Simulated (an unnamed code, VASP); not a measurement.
# TePb: VASP beside the unnamed code

File INCAR:

```
SYSTEM = TePb
PREC = Accurate
ENCUT = 520
EDIFF = 1E-6
ISMEAR = -1
SIGMA = 0.02
LREAL = .FALSE.
LASPH = .TRUE.
NELM = 100
ALGO = Normal
ISIF = 2
LWAVE = .FALSE.
LCHARG = .FALSE.
GGA = PE
NBANDS = 17
```

Contents of KPOINTS:

```
regular mesh
0
G
  8 8 8
  0 0 0
```

The input POSCAR:

```
TePb
1.0
    0.0785914763      3.2678368520      3.2678368520
    3.2678368520      0.0785914763      3.2678368520
    3.3464283283      3.3464283283      0.0000000000
Pb Te
1 1
Direct
    0.0000000000      0.0000000000      0.0000000000
    0.5000000000      0.5000000000      0.5000000000
```

Input for the unnamed code:

```yaml
crystal:
  lattice:
    - [0.0785914763, 3.267836852, 3.267836852]
    - [3.267836852, 0.0785914763, 3.267836852]
    - [3.3464283283, 3.3464283283, 0.0]
  atoms:
    - { symbol: Pb, position: [0.0, 0.0, 0.0] }
    - { symbol: Te, position: [0.5, 0.5, 0.5] }
kpoints:
  mp_grid: { grid: [8, 8, 8] }
  band_path:
    path:
      - [0.0, 0.0, 0.0]
      - [0.5, 0.0, 0.5]
      - [0.625, 0.25, 0.625]
      - [0.375, 0.375, 0.75]
      - [0.5, 0.5, 0.5]
      - [0.5, 0.25, 0.75]
      - [0.0, 0.0, 0.5]
      - [0.0, 0.5, 0.0]
    npoints: 1
hamiltonian:
  xc: pbe
scf:
  occupations: { method: fermi_dirac, width: 0.02 }
  n_extra_bands: 4
output:
  forces: true
  stress: true
  eigenvalues: true
  write_density: true
  write_potential: true
  elf: true
  volumetric_format: npy
```

Change from the starting cell: shear_xy strain +4.8%.

Alike in both runs: task single point; functional PBE; k mesh 8 × 8 × 8; occupations fermi-dirac, width 0.02 eV; no spin polarisation.

|  | VASP | unnamed code |
| --- | --- | --- |
| version | VASP 6.6.1 | unnamed code |
| potentials or method | VASP PAW PBE potentials, release 64 (Pb_d, Te) | plane waves, PAW |
| plane-wave cutoff (eV) | 520 | 420 |
| valence electrons in the cell | 20 | 30 |

```tsv
	VASP	unnamed code	unnamed code less VASP
pressure (GPa)	0.6	0.6	+0.06
traceless stress, the component that is largest in VASP (GPa)	-0.68	-0.68	+0.001
```

VASP's potentials hold 20 valence electrons a cell and the unnamed code's 30, so a difference there can come from the potentials and not from the codes.

Spin-orbit coupling is off throughout.

How long it took:

|  | VASP | unnamed code |
| --- | --- | --- |
| wall time | not given | 4.5 s |
| run on | 1 core | 4 threads |
| processor | Intel Xeon 6975P-C (Granite Rapids) | Arm Neoverse N1 |
| launch command | `mpirun -np 1 vasp_std > vasp.out` | `dft run input.yaml --threads 4 --pin off --max-ram 3686MiB --backend cpu --events-out ev --progress --plain --runs-dir out` |

Each time is that of a single run on a shared host, so it is rough. A time includes anything else that the run computed. The unnamed code was a development build.
